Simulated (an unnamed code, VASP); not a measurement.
# One calculation of B, two programs

The input INCAR:

```
ALGO = Normal ; EDIFF = 1E-6
EDIFFG = -0.04 ; ENCUT = 600
GGA = PE ; IBRION = 2
ISIF = 3 ; ISMEAR = 0
LASPH = T ; LCHARG = F
LREAL = F ; LWAVE = F
NELM = 80 ; NSW = 90
PREC = Accurate ; SIGMA = 0.1
```

File KPOINTS:

```
k-points
0
Gamma
  8 8 8
```

POSCAR

```
B
1.0
   -1.6946780400      1.6946780400      2.7212783600
    1.6946780400     -1.6946780400      2.7212783600
    1.6946780400      1.6946780400     -2.7212783600
B
4
Direct
    0.7202863500      0.2202863500      0.9405727000
    0.2797136500      0.7797136500      0.0594273000
    0.7797136500      0.7202863500      0.5000000000
    0.2202863500      0.2797136500      0.5000000000
```

Input for the unnamed code:

```yaml
crystal:
  lattice:
    - [-1.69467804, 1.69467804, 2.72127836]
    - [1.69467804, -1.69467804, 2.72127836]
    - [1.69467804, 1.69467804, -2.72127836]
  atoms:
    - { symbol: B, position: [0.72028635, 0.22028635, 0.9405727] }
    - { symbol: B, position: [0.27971365, 0.77971365, 0.0594273] }
    - { symbol: B, position: [0.77971365, 0.72028635, 0.5] }
    - { symbol: B, position: [0.22028635, 0.27971365, 0.5] }
basis:
  ecutwfc: 420
kpoints:
  mp_grid: { grid: [8, 8, 8] }
hamiltonian:
  xc: pbe
scf:
  occupations: { method: gaussian, width: 0.1 }
  lower_state_search: "off"
output:
  forces: true
  stress: true
  eigenvalues: true
relax:
  adjacent_minimum: "off"
  f_tol: 0.04
  max_steps: 70
  cell: { stress_tol: 0.4 }
```

Alike in both runs: task relaxation of cell and atoms; functional PBE; k mesh 8 × 8 × 8; occupations gaussian, width 0.1 eV; no spin polarisation.

|  | VASP | unnamed code |
| --- | --- | --- |
| version | VASP 6.6.1 | unnamed code |
| potentials or method | VASP PAW PBE potentials, release 64 (B), cutoff 600 eV | scalar-relativistic, plane waves, PAW |
| valence electrons in the cell | 12 | 12 |

VASP gave:

```
gap on the k mesh at the Fermi level, each at its own relaxed structure (eV) : none
relaxed volume (Å³/atom)                                                     : 10.76
relaxed cell length with the largest relative difference (Å)                 : 4.637
```

Estimate the unnamed code's values.

gap on the k mesh at the Fermi level, each at its own relaxed structure (eV): none; relaxed volume (Å³/atom): 11.82; relaxed cell length with the largest relative difference (Å): 4.979.

A gap of «none» marks a metal or a gap that the smearing closes. One of these differences is far larger than is usual between the two programs; its cause wasn't traced.

Noted on VASP's run: the volume moved by over 15 %.

Run times:

- unnamed code: 29 s of wall time on 1 thread of an Intel Xeon at 2.7 GHz, started by `dft run input.yaml --threads 1 --pin off --max-ram 2560MiB --backend cpu --events-out ev --progress --plain --runs-dir out`.

Each time is that of a single run on a shared host, so it is rough. The unnamed code's time covers its whole relaxation, of 20 steps. The unnamed code was a development build. These times show the scale of the cost.
